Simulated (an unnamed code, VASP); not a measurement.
# One calculation of ScS4, two programs

```
Sc S
1.0
     5.43739    0.00000    0.00000
     0.00000    5.43739    0.00000
     0.00000    0.00000    6.90269
Sc S
2 8
Direct
  0.00000 0.00000 0.25000
  0.00000 0.00000 0.75000
  0.13106 0.36069 0.00000
  0.63931 0.13106 0.00000
  0.86894 0.63931 0.00000
  0.36069 0.86894 0.00000
  0.86894 0.36069 0.50000
  0.36069 0.13106 0.50000
  0.13106 0.63931 0.50000
  0.63931 0.86894 0.50000
```

Change from the starting cell: species swapped into the TaTe4 type (P4cc, No. 103).

Alike in both runs: functional PBE; k mesh 6 × 6 × 6; occupations gaussian, width 0.1 eV; no spin polarisation.

The unnamed code relaxed the structure, and its values are those at the end. VASP's run is a single point on that final structure, the one shown.

|  | VASP | unnamed code |
| --- | --- | --- |
| version | VASP 6.6.1 | unnamed code |
| potentials or method | VASP PAW PBE potentials, release 64 (Sc_sv, S) | scalar-relativistic, plane waves, PAW |
| plane-wave cutoff (eV) | 520 | 420 |
| valence electrons in the cell | 70 | 70 |

```tsv
	VASP	unnamed code	unnamed code less VASP
gap on the k mesh at the Fermi level (eV)	none	none	-
pressure (GPa)	-0.2	0.0	+0.18
rms of the force components (eV/Å)	0.060	0.002	-0.0577
```

A gap of «none» marks a metal or a gap that the smearing closes. With one functional, cell and mesh, what is left measures potentials, basis and numerics.

Run times:

- unnamed code: 104 s of wall time on 1 thread of an AMD EPYC 7R43 (Zen 3), started by `dft run input.yaml --threads 1 --pin off --max-ram 2560MiB --backend cpu --events-out ev --progress --plain --runs-dir out`.

Each time is that of a single run on a shared host, so it is rough. The unnamed code's time covers its whole relaxation, of 5 steps. The unnamed code was a development build.
